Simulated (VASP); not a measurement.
# Sr8Ti8O23 (a cell with a defect): single point with PBE

Sr8Ti8O23 (a cell with a defect):

```
CELL_PARAMETERS angstrom
0.00000 -7.87285 0.00000
7.87285 0.00000 0.00000
0.00000 0.00000 7.87285
ATOMIC_POSITIONS crystal
Sr 0.99178 0.99178 0.00000
Sr 0.99101 0.99101 0.50000
Sr 0.50822 0.99178 0.00000
Sr 0.50899 0.99101 0.50000
Sr 0.99178 0.50822 0.00000
Sr 0.99101 0.50899 0.50000
Sr 0.50822 0.50822 0.00000
Sr 0.50899 0.50899 0.50000
Ti 0.25000 0.25000 0.26739
Ti 0.25000 0.25000 0.73261
Ti 0.75000 0.25000 0.24599
Ti 0.75000 0.25000 0.75401
Ti 0.25000 0.75000 0.24599
Ti 0.25000 0.75000 0.75401
Ti 0.75000 0.75000 0.25017
Ti 0.75000 0.75000 0.74983
O 0.49277 0.25000 0.23182
O 0.49277 0.25000 0.76818
O 0.00723 0.25000 0.23182
O 0.00723 0.25000 0.76818
O 0.49945 0.75000 0.25157
O 0.49945 0.75000 0.74843
O 0.00055 0.75000 0.25157
O 0.00055 0.75000 0.74843
O 0.25000 0.25000 0.50000
O 0.75000 0.25000 0.50000
O 0.75000 0.25000 0.00000
O 0.25000 0.75000 0.50000
O 0.25000 0.75000 0.00000
O 0.75000 0.75000 0.50000
O 0.75000 0.75000 0.00000
O 0.25000 0.49277 0.23182
O 0.25000 0.49277 0.76818
O 0.75000 0.49945 0.25157
O 0.75000 0.49945 0.74843
O 0.25000 0.00723 0.23182
O 0.25000 0.00723 0.76818
O 0.75000 0.00055 0.25157
O 0.75000 0.00055 0.74843
```

This cell differs from its parent crystal: atoms taken out, then relaxed in part.

| Property | Result |
| --- | --- |
| Program | VASP 6.6.1 |
| Task | single point |
| Functional | PBE |
| Potentials or basis | VASP PAW PBE potentials, release 64 (Sr_sv, Ti_sv, O) |
| Cutoff | 520 eV |
| k mesh | 2 × 2 × 2, shifted |
| Occupations | gaussian, width 0.02 eV |
| Spin | no spin polarisation |

* Largest force: 0.045 eV/Å

Forces on the atoms (eV/Å):
```
Sr   0.010 -0.010  0.000
Sr   0.019 -0.019  0.000
Sr   0.010  0.010  0.000
Sr   0.019  0.019  0.000
Sr  -0.010 -0.010  0.000
Sr  -0.019 -0.019  0.000
Sr  -0.010  0.010  0.000
Sr  -0.019  0.019  0.000
Ti   0.000  0.000 -0.035
Ti   0.000  0.000  0.035
Ti   0.000  0.000  0.045
Ti   0.000  0.000 -0.045
Ti   0.000  0.000  0.045
Ti   0.000  0.000 -0.045
Ti   0.000  0.000  0.019
Ti   0.000  0.000 -0.019
O    0.000 -0.030 -0.003
O    0.000 -0.030  0.003
O    0.000  0.030 -0.003
O    0.000  0.030  0.003
O    0.000 -0.008  0.010
O    0.000 -0.008 -0.010
O    0.000  0.008  0.010
O    0.000  0.008 -0.010
O    0.000  0.000  0.000
O    0.000  0.000  0.000
O    0.000  0.000  0.000
O    0.000  0.000  0.000
O    0.000  0.000  0.000
O    0.000  0.000  0.000
O    0.000  0.000  0.000
O    0.030  0.000 -0.003
O    0.030  0.000  0.003
O    0.008  0.000  0.010
O    0.008  0.000 -0.010
O   -0.030  0.000 -0.003
O   -0.030  0.000  0.003
O   -0.008  0.000  0.010
O   -0.008  0.000 -0.010
```

Levels at points of the mesh, in eV from the Fermi level:
```csv
k point,band 152,band 153,band 154,band 155,band 156,band 157,band 158,band 159,band 160,band 161
"(0.25, 0.25, 0.25)",-0.55,-0.28,-0.26,-0.15,-0.11,2.35,2.42,2.46,2.51,2.53
```

Run time: 6 min on 1 thread of Intel(R) Xeon(R) Platinum 8375C CPU @ 2.90GHz (Ice Lake), with other jobs on the host, peak memory 0.51 GiB.

Caveat: the cell carries a net charge on a neutralising background, which shifts energy and pressure; the cell differs from its parent crystal (atoms taken out, then relaxed in part); the cell is charged against a uniform background, so pressure and absolute levels hang on convention.
